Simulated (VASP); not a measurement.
Crystal: CdSiP2.

```
Cd P Si
1.0
    -2.66672    2.66672    5.33345
     2.66672   -2.66672    5.33345
     2.66672    2.66672   -5.33345
Cd P Si
2 4 2
Direct
  0.00000 0.00000 0.00000
  0.75000 0.25000 0.50000
  0.37500 0.37500 0.50000
  0.12500 0.62500 0.00000
  0.87500 0.87500 0.50000
  0.62500 0.12500 0.00000
  0.50000 0.50000 0.00000
  0.25000 0.75000 0.50000
```

* Program: VASP 6.6.1
* Task: relaxation of cell and atoms
* Functional: PBE
* Potentials or basis: VASP PAW PBE potentials, release 64 (Cd, P, Si)
* Cutoff: 500 eV
* k mesh: 6 × 6 × 6
* Occupations: fermi-dirac, width 0.02 eV
* Spin: no spin polarisation

At the start: pressure 15.7 GPa; volume 18.96 Å³/atom.

**Question.** How do energy, volume and symmetry change on relaxing?

**Answer.** Over 14 steps the energy falls by 316.5 meV/atom and the volume is 21.68 Å³/atom (+14.3 %); space group I-42d (No. 122, to 0.1 Å) before and after.

The path:
```csv
step,energy change (eV),largest force (eV/Å),pressure (GPa),volume (Å³)
1,0.0000,3.5215,15.67,151.71
2,-1.7554,0.7072,-7.08,196.19
3,-2.0256,1.2485,-3.12,181.90
4,-2.4085,0.5704,-1.02,175.67
5,-2.4924,0.0284,0.92,171.45
6,-2.5192,0.0617,-0.14,173.90
7,-2.5213,0.0936,-0.52,174.83
8,-2.5302,0.0770,-0.03,173.61
9,-2.5309,0.0707,0.16,173.14
10,-2.5318,0.0151,-0.10,173.65
11,-2.5318,0.0192,-0.08,173.61
12,-2.5319,0.0023,0.02,173.36
13,-2.5319,0.0033,0.02,173.38
14,-2.5320,0.0007,0.00,173.42
```

Final structure:
```
Cd P Si
1.0
    -2.86280    2.86280    5.28993
     2.86280   -2.86280    5.28993
     2.86280    2.86280   -5.28993
Cd P Si
2 4 2
Cartesian
  0.0000 0.0000 0.0000
  0.0000 2.8628 2.6450
  1.6963 1.4314 1.3225
  1.4314 -1.1665 3.9674
  1.1666 1.4314 6.6124
  1.4314 4.0294 -1.3225
  0.0000 0.0000 5.2899
  2.8628 0.0000 2.6450
```

Run time: a run of the PBE cell relaxation behind this (8 atoms in its input) took 13 min (wall time) on one MPI rank of Intel Xeon 6975P-C (Granite Rapids). The command was `mpirun -np 1 vasp_std > vasp.out`. The host was shared, so the time is rough.
